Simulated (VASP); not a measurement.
Input of a VASP 6.6.1 run:

File POSCAR:

```
TeAs
1.0
    0.0000000000      2.9676670000      2.9676670000
    2.9676670000      0.0000000000      2.9676670000
    6.5126842692      6.5126842692     -0.5773502692
Te As
2 2
Direct
    0.5212218703      0.5212218703      0.2181671945
    0.5636656110      0.5636656110      0.6545015835
    0.0000000000      0.0000000000      0.0000000000
    0.0424437406      0.0424437406      0.4363343890
```

File INCAR.step1:

```
ALGO = Normal ; EDIFF = 1E-5
ENCUT = 440 ; GGA = PE
GGA_COMPAT = False ; ISMEAR = 1
LASPH = True ; LCHARG = False
LREAL = False ; LWAVE = True
NBANDS = 19 ; NELM = 120
NELMDL = -8 ; PREC = Accurate
SIGMA = 0.15
```

INCAR.step2

```
ALGO = Normal ; EDIFF = 1E-6
ENCUT = 440 ; GGA_COMPAT = False
ISIF = 2 ; ISMEAR = 1
ISTART = 1 ; LASPH = True
LCHARG = True ; LELF = True
LMIXTAU = True ; LREAL = False
LVHAR = True ; LWAVE = False
METAGGA = R2SCAN ; NBANDS = 19
NELM = 120 ; PREC = Accurate
SIGMA = 0.15
```

KPOINTS

```
k-points
0
Gamma
  5 5 5
```

Potentials or basis: VASP PAW PBE potentials, release 64 (Te, As).

Command:

```bash
$ cat potpaw_PBE.64/Te/POTCAR potpaw_PBE.64/As/POTCAR > POTCAR
$ cp INCAR.step1 INCAR
$ mpirun -np 1 vasp_std > vasp.out
$ cp INCAR.step2 INCAR
$ mpirun -np 1 vasp_std > vasp.out
```

**Question.** Predict the largest force.

**Answer.** 0.797 eV/Å.

**Question.** Predict the band gap on the k mesh.

**Answer.** Zero (bands 11 and 12 overlap by 1.03 eV).

Forces in eV/Å, atoms in the order of the input:
```
Te  -0.460 -0.460  0.460
Te   0.043  0.043 -0.043
As   0.020  0.020 -0.020
As   0.398  0.398 -0.398
```

Caveat: the PAW data sets were made with another functional, which shifts forces and pressure a little; spin-orbit coupling is left out, which moves the levels of the heavy elements.

The r2SCAN single point behind this (4 atoms in its input) needed 2.3 min of wall time on one MPI rank of Intel Xeon 8481C. The host was shared, so the time is rough.
